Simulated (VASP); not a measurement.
# Ti16Si32H (a cell with a defect) in VASP: notebook

Ti16Si32H (a cell with a defect) is run at these levels: PBE; tasks: single point.

Everything below comes from runs of VASP 6.6.1. Logs are shortened: lines on timing, memory, paths and dates and some standing lists are left out, and cuts for length are marked.

## (1) The cell of the first run

The cell holds a defect, 49 atoms: a = 9.568 Å, b = 9.568 Å, c = 9.814 Å, α = 104.25°, β = 104.25°, γ = 119.67°.

## (2) Single point, PBE

The input, INCAR:

```
SYSTEM = Ti16Si32H
PREC = Accurate
ENCUT = 520
EDIFF = 1E-7
ISMEAR = 1
SIGMA = 0.1
LREAL = Auto
LASPH = .TRUE.
NELM = 80
ALGO = Normal
ISIF = 2
LWAVE = .FALSE.
LCHARG = .FALSE.
GGA = PE
NBANDS = 190
LUSENCCL = .FALSE.
```

The input, KPOINTS:

```
regular mesh
0
G
  2 2 2
  0 0 0
```

The input, POSCAR:

```
Ti16Si32H
1.0
    4.8081252000      8.2721766700      0.0000000000
    4.8081252000     -8.2721766700      0.0000000000
   -4.8081252000      0.0000000000     -8.5559772600
Ti Si H
16 32 1
Direct
    0.2505013225      0.2511089014     -0.0005031570
    0.3753805810      0.1251393105      0.2491476935
    0.2509964346      0.2523994510      0.4998352462
    0.3758316917      0.1262788736      0.7498170934
    0.2501536297      0.7508994630     -0.0005506092
    0.3776899122      0.6271342945      0.2523379778
    0.2492559758      0.7505503950      0.4987888432
    0.3763035121      0.6264223239      0.7502997968
    0.7474472229      0.2490694483     -0.0025843921
    0.8763825409      0.1271081664      0.2504287862
    0.7508714555      0.2509367751      0.4998040399
    0.8770217605      0.1275921669      0.7514262608
    0.7503860504      0.7511193519      0.0002791031
    0.8755515486      0.6263586115      0.2497905190
    0.7501450467      0.7510473486      0.5001918390
    0.8761332330      0.6263655984      0.7503792734
    0.4165313401      0.0819392357     -0.0015176525
    0.0825554144      0.4195887143      0.0026367532
    0.0271977552      0.4524785658      0.2474802043
    0.2072135987      0.2878611751      0.2472900448
    0.4183496783      0.0839816987      0.5001421661
    0.0806360344      0.4170194449      0.5025655012
    0.0428658443      0.4581021403      0.7514125862
    0.2081340594      0.2942053594      0.7499837605
    0.4177128107      0.5829902286     -0.0005423109
    0.0826526075      0.9185819253     -0.0005395059
    0.0433956198      0.9580246590      0.2498470876
    0.2078299564      0.7962649227      0.2488847195
    0.4332833071      0.5791675221      0.5068624972
    0.0825655501      0.9196721880      0.4999664994
    0.0439325107      0.9586291258      0.7501489082
    0.2074427389      0.7930319004      0.7494131652
    0.9183263901      0.0848843258      0.0008322837
    0.5824542231      0.4187349200     -0.0005418434
    0.5440454655      0.4577964613      0.2492591945
    0.7035032184      0.2917993663      0.2486575099
    0.9185231931      0.0832672169      0.5002233959
    0.5850245551      0.4162597843      0.4997221089
    0.5439693553      0.4585606378      0.7507767733
    0.7079870535      0.2938852836      0.7494957975
    0.9174557701      0.5829574741     -0.0007003291
    0.5829434826      0.9187009393      0.0000111033
    0.5433010465      0.9583888930      0.2491749259
    0.7085726663      0.7944631191      0.2503142464
    0.9177360826      0.5835149809      0.4999703564
    0.5861566824      0.9230094977      0.5011094431
    0.5426547753      0.9567631940      0.7485190535
    0.7131026565      0.7993040311      0.7539513961
    0.2639706138      0.5806607795      0.3779563575
```

Potentials or basis: VASP PAW PBE potentials, release 64 (Ti_sv, Si, H).

Run with:

```console
$ cat potpaw_PBE.64/Ti_sv/POTCAR potpaw_PBE.64/Si/POTCAR potpaw_PBE.64/H/POTCAR > POTCAR
$ mpirun -np 1 vasp_std > vasp.out
```

OUTCAR:

```text
SYSTEM = Ti16Si32H
   PREC = Accurate
   ENCUT = 520
   EDIFF = 1E-7
   ISMEAR = 1
   LREAL = Auto
   LASPH = .TRUE.
   NELM = 80
   ISIF = 2
   GGA = PE

 ion  position               nearest neighbor table
   1  0.251  0.251  0.999-  20 2.54  31 2.55  24 2.55  35 2.56  25 2.76  34 2.76  26 2.76  33 2.77
                            17 2.77  18 2.78
   2  0.375  0.125  0.249-  38 2.55  26 2.55  17 2.55  21 2.56  36 2.73  28 2.73  20 2.74  27 2.76
                            35 2.77  43 2.77
   3  0.251  0.252  0.500-  20 2.55  24 2.56  39 2.56  27 2.56  29 2.69  37 2.77  30 2.77  22 2.77
                            21 2.78  38 2.78
   4  0.376  0.126  0.750-  17 2.55  21 2.55  34 2.55  30 2.56  39 2.76  31 2.76  40 2.76  32 2.77
                            24 2.78  47 2.78
   5  0.250  0.751  0.999-  23 2.54  28 2.55  32 2.55  43 2.55  17 2.76  42 2.76  41 2.77  18 2.77
                            26 2.77  25 2.78
   6  0.378  0.627  0.252-  49 1.83  46 2.56  18 2.56  25 2.57  29 2.62  44 2.76  43 2.77  35 2.78
                            20 2.80  28 2.80  19 2.89
   7  0.249  0.751  0.499-  49 1.85  32 2.56  47 2.56  28 2.57  19 2.59  45 2.76  21 2.77  30 2.78
                            22 2.79  46 2.79  29 2.94
   8  0.376  0.626  0.750-  25 2.55  42 2.55  22 2.56  29 2.56  47 2.75  24 2.76  32 2.78  39 2.78
                            23 2.78  48 2.79
   9  0.747  0.249  0.997-  19 2.50  40 2.54  47 2.55  36 2.57  17 2.76  42 2.76  18 2.76  41 2.77
[... 5 lines left out ...]
  12  0.877  0.128  0.751-  46 2.55  33 2.55  18 2.56  37 2.56  48 2.74  23 2.75  24 2.76  47 2.77
                            40 2.77  31 2.78
  13  0.750  0.751  0.000-  48 2.54  44 2.55  39 2.55  27 2.55  34 2.76  25 2.76  26 2.77  42 2.77
                            33 2.77  41 2.77
  14  0.876  0.626  0.250-  41 2.55  45 2.56  34 2.56  30 2.56  19 2.69  35 2.75  27 2.76  28 2.77
                            44 2.77  36 2.78
  15  0.750  0.751  0.500-  44 2.56  31 2.56  35 2.56  48 2.56  29 2.67  37 2.76  30 2.76  45 2.77
                            46 2.78  38 2.78
  16  0.876  0.626  0.750-  41 2.55  26 2.55  38 2.55  45 2.55  32 2.76  40 2.76  39 2.76  31 2.76
                            23 2.77  48 2.78
  17  0.417  0.082  0.998-  36 2.53  32 2.53   4 2.55   2 2.55  42 2.73   9 2.76   5 2.76   1 2.77
                            26 2.78  34 2.80
  18  0.083  0.420  0.003-  23 2.55  12 2.56   6 2.56  19 2.56  41 2.72   9 2.76   5 2.77  33 2.78
                             1 2.78  25 2.80
  19  0.027  0.452  0.247-  49 1.82   9 2.50  18 2.56  22 2.57   7 2.59  14 2.69  36 2.70  10 2.72
                            20 2.85  28 2.85   6 2.89  45 3.14
  20  0.207  0.288  0.247-  33 2.52   1 2.54   3 2.55  29 2.60   2 2.74  27 2.75  10 2.76  35 2.79
                             6 2.80  19 2.85
  21  0.418  0.084  0.500-  40 2.54  28 2.54   4 2.55   2 2.56  46 2.72  38 2.76  11 2.77   7 2.77
                             3 2.78  30 2.79
  22  0.081  0.417  0.503-  23 2.52  10 2.55   8 2.56  19 2.57  45 2.73  11 2.73  37 2.77   3 2.77
                             7 2.79  29 2.92
  23  0.043  0.458  0.751-  22 2.52   5 2.54  18 2.55  11 2.56  24 2.72  12 2.75  16 2.77  40 2.78
                             8 2.78  32 2.79
  24  0.208  0.294  0.750-  25 2.53  37 2.54   1 2.55   3 2.56  23 2.72  12 2.76   8 2.76   4 2.78
[... 285 lines left out ...]
     AMIX_MAG =   1.60;   BMIX_MAG =  1.00
  volume/ion in A,a.u.               =      13.89        93.73
  Fermi-wavevector in a.u.,A,eV,Ry     =   1.274319  2.408113 22.094345  1.623889
  Thomas-Fermi vector in A             =   2.407093
   LORBIT       =      0    0 simple, 1 ext, 2 COOP (PROOUT), +10 PAW based schemes
   GGA     = PE    functional components
   LHFCALC =     F    Hartree Fock is set to
   AEXX    =    0.0000 exact exchange contribution
   IVDW    =     0    specifies the selected vdW correction
   LEPSILON=     F    determine dielectric tensor
   LRPA    =     F    only Hartree local field effects (RPA)
 non-spin polarized calculation
 Methfessel and Paxton  Order N= 1 SIGMA  =   0.10
  energy-cutoff  :      520.00
  volume of cell :      680.61
 maximum number of plane-waves:     18342
 NGX is ok and might be reduce to    72

 number of electron     321.0000014 magnetization

 Free energy of the ion-electron system (eV)
  ---------------------------------------------------
  ext. energy  EPLUGINS =         0.00000000
  ---------------------------------------------------
  free energy    TOTEN  =      -328.89246585 eV

  energy without entropy =     -328.89184617  energy(sigma->0) =     -328.89225929

 E-fermi :  10.1774     XC(G=0): -11.6886

 val. band max:       10.1771549177   @ k =   0.5000   0.5000   0.5000
 cond. band min:      10.2005175510   @ k =   0.0000   0.0000   0.0000
 fundamental gap:      0.0233626333
 Fermi energy:        10.1773595367

 k-point     1 :       0.0000    0.0000    0.0000
  band No.  band energies     occupation
      1     -46.3096      2.00000
      2     -46.2965      2.00000
      3     -46.2145      2.00000
      4     -46.2071      2.00000
      5     -46.2034      2.00000
      6     -46.1994      2.00000
[... 1389 lines left out ...]
    171      11.1931     -0.00000
    172      11.2288     -0.00000
 [bands above 172 left out]

------------------------ aborting loop because EDIFF is reached ----------------------------------------

  FORCE on cell =-STRESS in cart. coord.  units (eV):
  Direction    XX          YY          ZZ          XY          YZ          ZX
  --------------------------------------------------------------------------------------
  -------------------------------------------------------------------------------------
  Total        3.1185115      4.3062324     -3.6436413      0.5863240     -0.3111342     -0.4970715
  in kB        7.3411271     10.1370797     -8.5773080      1.3802351     -0.7324249     -1.1701304
  external PRESSURE =       2.9669663 kB  Pullay stress =       0.0000000 kB

 VOLUME and BASIS-vectors are now :
 -----------------------------------------------------------------------------
  energy-cutoff  :      520.00
  volume of cell :      680.61
      direct lattice vectors                 reciprocal lattice vectors
     4.808125200  8.272176670  0.000000000     0.103990637  0.060443583 -0.058438678
     4.808125200 -8.272176670  0.000000000     0.103990637 -0.060443583 -0.058438678
    -4.808125200  0.000000000 -8.555977260     0.000000000  0.000000000 -0.116877356

 POSITION                                       TOTAL-FORCE (eV/Angst)
 -----------------------------------------------------------------------------------
     -2.39390     -0.00503     -8.55167         0.002607     -0.005236      0.007005
      1.20863      2.07004     -2.13170         0.008409     -0.001430      0.007133
      0.01712     -0.01161     -4.27658         0.004202     -0.008614     -0.007697
     -1.19100      2.06434     -6.41542         0.002803     -0.002373      0.003498
      0.00771     -4.14226     -8.55127         0.007324     -0.004029      0.008652
      3.61805     -2.06345     -2.15900         0.004955      0.005272     -0.001322
[... 41 lines left out ...]
      3.64675     -0.71307     -6.45079        -0.003250     -0.002129     -0.000705
      2.24383     -2.61972     -3.23379        -0.002290      0.010168     -0.007169
 -----------------------------------------------------------------------------------
    total drift:                                0.126495     -0.081845     -0.007402

  FREE ENERGIE OF THE ION-ELECTRON SYSTEM (eV)
  ---------------------------------------------------
  free  energy   TOTEN  =      -328.8924658520 eV

  energy  without entropy=     -328.8918461720  energy(sigma->0) =     -328.89225929
```

OSZICAR:

```text
N       E                     dE             d eps       ncg     rms          rms(c)
DAV:   1     0.394985372744E+04    0.39499E+04   -0.14289E+05  3040   0.180E+03
DAV:   2     0.292574929311E+03   -0.36573E+04   -0.35535E+04  3040   0.563E+02
DAV:   3    -0.282777333582E+03   -0.57535E+03   -0.55365E+03  4266   0.190E+02
[... 13 lines left out ...]
DAV:  17    -0.328892464805E+03    0.13101E-04   -0.72398E-05  4248   0.453E-02    0.948E-03
DAV:  18    -0.328892465841E+03   -0.10356E-05   -0.21332E-05  4384   0.226E-02    0.762E-03
DAV:  19    -0.328892465634E+03    0.20619E-06   -0.71776E-06  4008   0.163E-02    0.352E-03
DAV:  20    -0.328892465762E+03   -0.12802E-06   -0.10023E-06  3392   0.426E-03    0.174E-03
DAV:  21    -0.328892465852E+03   -0.89527E-07   -0.20411E-07  2400   0.279E-03
   1 F= -.32889247E+03 E0= -.32889226E+03  d E =-.619680E-03
```

stdout:

```text
Offloading initialized ...    1 GPUs detected
 POSCAR found type information on POSCAR TiSiH
 POSCAR found :  3 types and      49 ions
 scaLAPACK will be used selectively (only on CPU)
 LDA part: xc-table for (Slater+PW92), standard interpolation
 POSCAR, INCAR and KPOINTS ok, starting setup
 FFT: planning ... GRIDC
 FFT: planning ... GRID_SOFT
 FFT: planning ... GRID
 WAVECAR not read
 entering main loop
```

Run time: 6.6 min. Hardware: 1 × NVIDIA H100 80GB with 1 thread of AMD EPYC 7R13 (Zen 3), shared host; peak memory 2 GiB.

What came out:

```yaml
Free_energy: -328.8925 eV
Pressure: 0.3 GPa
Largest_force: 0.014 eV/Å
Band_gap_on_the_k_mesh: zero (an odd number of electrons rules out a gap without spin polarisation)
```

Forces on the atoms (eV/Å):
```
Ti   0.003 -0.005  0.007
Ti   0.008 -0.001  0.007
Ti   0.004 -0.009 -0.008
Ti   0.003 -0.002  0.003
Ti   0.007 -0.004  0.009
Ti   0.005  0.005 -0.001
Ti   0.002 -0.009 -0.004
Ti   0.008  0.001 -0.010
Ti   0.000 -0.010  0.001
Ti  -0.001 -0.004 -0.008
Ti   0.007  0.002  0.000
Ti   0.004 -0.005 -0.001
Ti   0.010 -0.004 -0.003
Ti   0.003 -0.012  0.003
Ti   0.007 -0.011 -0.002
Ti   0.006  0.001 -0.012
Si  -0.002  0.003  0.002
Si  -0.002  0.001 -0.002
Si  -0.005  0.003  0.010
Si  -0.004  0.000  0.004
Si  -0.003  0.005  0.002
Si  -0.004 -0.001 -0.005
Si  -0.003  0.004 -0.001
Si  -0.002  0.000  0.001
Si  -0.003  0.002  0.001
Si  -0.002  0.002  0.000
Si  -0.001  0.002  0.000
Si  -0.001 -0.001  0.001
Si   0.001  0.003 -0.003
Si  -0.003  0.001  0.002
Si  -0.002  0.003  0.000
Si  -0.001  0.001  0.003
Si  -0.002  0.002  0.000
Si  -0.003  0.002  0.002
Si  -0.001  0.003  0.001
Si  -0.002 -0.001  0.001
Si  -0.002  0.003  0.000
Si  -0.002  0.001  0.000
Si  -0.004  0.003 -0.001
Si  -0.001  0.001  0.001
Si  -0.002  0.004  0.001
Si  -0.002  0.003 -0.001
Si  -0.002  0.002  0.003
Si  -0.002  0.001  0.001
Si  -0.002  0.005  0.002
Si   0.000  0.000 -0.001
Si  -0.004  0.003  0.003
Si  -0.003 -0.002 -0.001
H   -0.002  0.010 -0.007
```

Levels at points of the mesh, in eV from the Fermi level:
| k point | band 156 | band 157 | band 158 | band 159 | band 160 | band 161 | band 162 | band 163 | band 164 | band 165 |
| --- | --- | --- | --- | --- | --- | --- | --- | --- | --- | --- |
| (0.00, 0.00, 0.00) | -0.15 | -0.13 | -0.01 | -0.01 | 0.02 | 0.05 | 0.63 | 0.65 | 0.72 | 0.75 |
| (0.50, 0.00, 0.00) | -0.64 | -0.52 | -0.51 | -0.39 | -0.35 | 0.18 | 0.21 | 0.26 | 0.27 | 0.49 |
| (0.00, 0.50, 0.50) | -0.65 | -0.54 | -0.52 | -0.38 | -0.34 | 0.19 | 0.21 | 0.25 | 0.27 | 0.50 |
| (0.00, 0.50, 0.00) | -0.65 | -0.51 | -0.51 | -0.36 | -0.35 | 0.19 | 0.21 | 0.26 | 0.27 | 0.51 |
| (0.50, 0.00, 0.50) | -0.63 | -0.52 | -0.50 | -0.36 | -0.36 | 0.19 | 0.20 | 0.26 | 0.28 | 0.51 |
| (0.50, 0.50, 0.00) | -0.61 | -0.60 | -0.58 | -0.21 | -0.20 | -0.18 | -0.16 | 0.59 | 0.62 | 0.63 |
| (0.00, 0.00, 0.50) | -0.74 | -0.72 | -0.71 | -0.13 | -0.11 | -0.09 | -0.06 | 0.54 | 0.56 | 0.58 |
| (0.50, 0.50, 0.50) | -0.46 | -0.43 | -0.42 | -0.20 | -0.17 | -0.04 | 0.00 | 0.33 | 0.36 | 0.45 |

Caveat: the k points lie up to 0.42 Å⁻¹ apart, too coarse for converged energies and pressures of a metal; an odd number of electrons without spin polarisation forces a metal; a magnetic or distorted state may lie lower.

## (3) Single point, PBE

The input, INCAR:

```
PREC = Accurate
ENCUT = 520
EDIFF = 1E-7
ISMEAR = 1
SIGMA = 0.1
LREAL = Auto
LASPH = True
NELM = 80
ALGO = Normal
ISIF = 2
LWAVE = False
LCHARG = True
GGA = PE
LELF = True
LVHAR = True
NBANDS = 190
LUSENCCL = False
```

The input, KPOINTS:

```
Automatic mesh
0
Gamma
  2 2 2
```

The input, POSCAR:

```
Ti16Si32H
1.0
    4.8081252000      8.2721766700      0.0000000000
    4.8081252000     -8.2721766700      0.0000000000
   -4.8081252000      0.0000000000     -8.5559772600
Ti Si H
16 32 1
Direct
    0.2519275527      0.2520944979      0.0001766017
    0.3764406033      0.1273026699      0.2500859849
    0.2521286179      0.2530390191      0.5004743316
    0.3770279131      0.1269283223      0.7503400027
    0.2514180550      0.7513609557      0.0002235864
    0.3814489967      0.6284049167      0.2503412451
    0.2495738611      0.7527344156      0.4994442914
    0.3773327143      0.6270621485      0.7499713715
    0.7483438247      0.2496048392     -0.0022076964
    0.8774589068      0.1275532596      0.2509321770
    0.7519853726      0.2521563475      0.5006259215
    0.8776636898      0.1278073645      0.7514699729
    0.7515894621      0.7518232579      0.0002255733
    0.8774134328      0.6274318279      0.2505183143
    0.7516365397      0.7522129297      0.5004531768
    0.8771742687      0.6269388008      0.7509573489
    0.4170659510      0.0820716550     -0.0012145895
    0.0831561165      0.4194547850      0.0033437443
    0.0206198587      0.4478235006      0.2501738767
    0.2091006693      0.2921940349      0.2487636345
    0.4210642671      0.0862712482      0.5013701965
    0.0830448706      0.4172317613      0.5033206458
    0.0441323166      0.4585361836      0.7522572588
    0.2092107202      0.2945773689      0.7504145704
    0.4192413129      0.5835079931     -0.0012917285
    0.0837821607      0.9195205976     -0.0001003976
    0.0445389450      0.9597582763      0.2503322455
    0.2088695760      0.8015721011      0.2494377831
    0.4286072475      0.5824572014      0.5040605963
    0.0836257116      0.9209293955      0.5008581568
    0.0447463748      0.9592505376      0.7506940242
    0.2080094976      0.7930198513      0.7500254857
    0.9193027574      0.0844133110      0.0008083238
    0.5841027258      0.4197131033     -0.0000128565
    0.5460313063      0.4590382416      0.2497483262
    0.7018873016      0.2914033220      0.2488767718
    0.9196028009      0.0838387359      0.5007493440
    0.5849101712      0.4193647465      0.5009662683
    0.5448510070      0.4594129140      0.7510332023
    0.7095697892      0.2950142089      0.7502399556
    0.9191846529      0.5835887014     -0.0000265312
    0.5838300809      0.9190422155      0.0001955358
    0.5446377441      0.9595830646      0.2500723103
    0.7106760288      0.7956367384      0.2506229195
    0.9180740024      0.5839930090      0.5005818587
    0.5865281212      0.9224016296      0.5013465873
    0.5437739998      0.9577103960      0.7490720002
    0.7121734033      0.7974930269      0.7525149734
    0.2451979421      0.5946641244      0.3514810651
```

Potentials or basis: VASP PAW PBE potentials, release 64 (Ti_sv, Si, H).

Run with:

```console
$ cat potpaw_PBE.64/Ti_sv/POTCAR potpaw_PBE.64/Si/POTCAR potpaw_PBE.64/H/POTCAR > POTCAR
$ mpirun -np 1 vasp_std > vasp.out
```

Run time: 6.6 min. Hardware: 1 × NVIDIA H100 80GB with 1 thread of AMD EPYC 7R13 (Zen 3), shared host; peak memory 2.1 GiB.

It converged, with:

```
Free energy            : -328.7967 eV
Pressure               : 0.4 GPa
Largest force          : 0.344 eV/Å
Band gap on the k mesh : zero (an odd number of electrons rules out a gap without spin polarisation)
```

Forces in eV/Å, atoms in the order of the input:
```
Ti   0.008 -0.005  0.004
Ti   0.004 -0.009  0.005
Ti   0.007 -0.021  0.006
Ti   0.010 -0.007 -0.002
Ti   0.012 -0.006 -0.001
Ti   0.005 -0.012 -0.003
Ti   0.005 -0.012 -0.002
Ti   0.005 -0.002  0.000
Ti  -0.003 -0.016  0.016
Ti   0.012 -0.013 -0.003
Ti   0.006 -0.002 -0.002
Ti   0.011 -0.001 -0.001
Ti   0.004 -0.004 -0.008
Ti   0.002 -0.009  0.004
Ti   0.004 -0.012 -0.003
Ti   0.004 -0.004  0.001
Si   0.001 -0.001  0.008
Si  -0.002 -0.008 -0.001
Si   0.049 -0.027  0.018
Si  -0.002  0.012  0.015
Si  -0.003 -0.008  0.008
Si  -0.009 -0.020  0.003
Si   0.001 -0.003  0.004
Si   0.000 -0.007  0.004
Si  -0.002 -0.004  0.009
Si  -0.001 -0.002  0.004
Si   0.001  0.002  0.003
Si  -0.014  0.024  0.005
Si   0.012  0.019 -0.002
Si   0.002 -0.008  0.004
Si   0.000 -0.001  0.004
Si   0.002 -0.005  0.004
Si   0.002 -0.003  0.003
Si   0.000 -0.004  0.006
Si   0.002 -0.004  0.006
Si   0.005 -0.004  0.007
Si   0.001 -0.008  0.006
Si   0.000  0.001  0.004
Si   0.000 -0.002  0.005
Si  -0.002 -0.005  0.004
Si   0.002 -0.007  0.009
Si   0.001 -0.005  0.003
Si   0.002 -0.002  0.007
Si  -0.001 -0.008  0.005
Si   0.001 -0.002  0.005
Si   0.003 -0.016  0.007
Si   0.001 -0.002  0.007
Si   0.005 -0.005 -0.005
H   -0.153  0.249 -0.181
```

Stress tensor (GPa, compression positive):
```
 0.99  0.21 -0.07
 0.21  1.03 -0.03
-0.07 -0.03 -0.85
```

Levels at points of the mesh, in eV from the Fermi level:
```tsv
k point	band 158	band 159	band 160	band 161	band 162	band 163
(0.00, 0.00, 0.00)	-0.01	0.00	0.02	0.04	0.62	0.64
(0.50, 0.00, 0.00)	-0.51	-0.39	-0.36	0.15	0.21	0.25
(0.00, 0.50, 0.50)	-0.52	-0.40	-0.34	0.19	0.20	0.25
(0.00, 0.50, 0.00)	-0.50	-0.37	-0.36	0.19	0.20	0.25
(0.50, 0.00, 0.50)	-0.50	-0.37	-0.36	0.18	0.20	0.26
(0.50, 0.50, 0.00)	-0.58	-0.23	-0.21	-0.19	-0.16	0.59
(0.00, 0.00, 0.50)	-0.71	-0.13	-0.10	-0.09	-0.06	0.53
(0.50, 0.50, 0.50)	-0.43	-0.21	-0.18	-0.05	0.00	0.33
```

Caveat: the k points lie up to 0.42 Å⁻¹ apart, too coarse for converged energies and pressures of a metal; an odd number of electrons without spin polarisation forces a metal; a magnetic or distorted state may lie lower.

The gap in the log of VASP goes by the Fermi energy; the results here count the filled bands.